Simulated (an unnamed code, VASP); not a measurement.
# Li2Rh: VASP beside the unnamed code

File INCAR:

```
ALGO = Fast
EDIFF = 1E-6
EDIFFG = -0.04
ENCUT = 600
GGA = PE
IBRION = 2
ISIF = 3
ISMEAR = 0
LASPH = T
LCHARG = F
LREAL = F
LWAVE = F
NELM = 100
NSW = 90
PREC = Accurate
SIGMA = 0.1
```

Contents of KPOINTS:

```
k-points
0
Gamma
  6 6 6
```

The input POSCAR:

```
Li2Rh
1.0
    0.0000000000      3.8360890598      3.9697653056
    2.2231244636      0.0000000000      3.9697653056
    2.2231244636      3.8360890598      0.0000000000
Li Rh
4 2
Direct
    0.0830000000      0.4170000000      0.0830000000
    0.4170000000      0.0830000000      0.4170000000
    0.1670000000      0.8330000000      0.1670000000
    0.8330000000      0.1670000000      0.8330000000
    0.7500000000      0.7500000000      0.7500000000
    0.5000000000      0.5000000000      0.5000000000
```

Input for the unnamed code:

```yaml
crystal:
  lattice:
    - [0.0, 3.8360890598, 3.9697653056]
    - [2.2231244636, 0.0, 3.9697653056]
    - [2.2231244636, 3.8360890598, 0.0]
  atoms:
    - { symbol: Li, position: [0.083, 0.417, 0.083] }
    - { symbol: Li, position: [0.417, 0.083, 0.417] }
    - { symbol: Li, position: [0.167, 0.833, 0.167] }
    - { symbol: Li, position: [0.833, 0.167, 0.833] }
    - { symbol: Rh, position: [0.75, 0.75, 0.75] }
    - { symbol: Rh, position: [0.5, 0.5, 0.5] }
basis:
  ecutwfc: 420
kpoints:
  mp_grid: { grid: [6, 6, 6] }
hamiltonian:
  xc: pbe
scf:
  occupations: { method: gaussian, width: 0.1 }
  lower_state_search: "off"
output:
  forces: true
  stress: true
  eigenvalues: true
relax:
  adjacent_minimum: "off"
  f_tol: 0.04
  max_steps: 70
  cell: { stress_tol: 0.4 }
```

Alike in both runs: task relaxation of cell and atoms; functional PBE; k mesh 6 × 6 × 6; occupations gaussian, width 0.1 eV; no spin polarisation.

```csv
,VASP,unnamed code
version,VASP 6.6.1,unnamed code
potentials or method,"VASP PAW PBE potentials, release 64 (Li_sv, Rh_pv)","scalar-relativistic, plane waves, PAW"
plane-wave cutoff (eV),600,420
valence electrons in the cell,42,46
```

```tsv
	VASP	unnamed code	unnamed code less VASP
gap on the k mesh at the Fermi level, each at its own relaxed structure (eV)	none	none	-
relaxed volume (Å³/atom)	13.08	13.06	-0.023
relaxed length of the cell vector where the two differ most in proportion (Å)	5.805	5.789	-0.0162
```

A gap of «none» marks a metal or a gap that the smearing closes. VASP's potentials hold 42 valence electrons a cell and the unnamed code's 46, so a difference there can come from the potentials and not from the codes.

Noted on VASP's run: the cutoff is under 1.25 times that of the potentials, so the pressure is a little rough; the volume moved by over 15 %.

Time and hardware:

- unnamed code: 14 s of wall time on 1 thread of an Intel Xeon 6975P-C (Granite Rapids), started by `dft run input.yaml --threads 1 --pin off --max-ram 2560MiB --backend cpu --events-out ev --progress --plain --runs-dir out`.

Each time is that of a single run on a host shared with other jobs, which can slow it. The unnamed code's time covers its whole relaxation, of 5 steps. The unnamed code was a development build.
